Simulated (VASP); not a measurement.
A run of VASP 6.6.1:

The input POSCAR:

```
Ba
1.0
    0.0000000000      3.7846067042      3.7846067042
    3.7846067042      0.0000000000      3.7846067042
    3.7846067042      3.7846067042      0.0000000000
Ba
2
Direct
    0.5000000000      0.5000000000      0.5000000000
    0.7500000000      0.7500000000      0.7500000000
```

File INCAR.step1:

```
SYSTEM = Ba
ALGO = Normal
EDIFF = 1E-5
ENCUT = 550
GGA = PE
GGA_COMPAT = .False.
ISMEAR = 0
LASPH = .True.
LCHARG = .False.
LREAL = .False.
LWAVE = .True.
NBANDS = 17
NELM = 120
PREC = Accurate
SIGMA = 0.1
```

INCAR.step2

```
SYSTEM = Ba
ALGO = Normal
EDIFF = 1E-6
ENCUT = 550
GGA_COMPAT = .False.
ISIF = 2
ISMEAR = 0
ISTART = 1
LASPH = .True.
LCHARG = .False.
LMIXTAU = .True.
LREAL = .False.
LWAVE = .False.
METAGGA = R2SCAN
NBANDS = 17
NELM = 120
PREC = Accurate
SIGMA = 0.1
```

KPOINTS

```
k-points
0
Gamma
  12 12 12
  0 0 0
```

Potentials or basis: VASP PAW PBE potentials, release 64 (Ba_sv).

Launch:

```sh
$ cat potpaw_PBE.64/Ba_sv/POTCAR > POTCAR
$ cp INCAR.step1 INCAR
$ mpirun -np 1 vasp_std > vasp.out
$ cp INCAR.step2 INCAR
$ mpirun -np 1 vasp_std > vasp.out
```

Hardware: 1 thread of Intel(R) Xeon(R) Processor (Emerald Rapids), on a shared host.

Question: How long does it take, and how much memory?

Answer: Wall time 11 min on 1 thread of Intel(R) Xeon(R) Processor (Emerald Rapids), on a shared host, peak memory 0.35 GiB. Counts: k points 72.
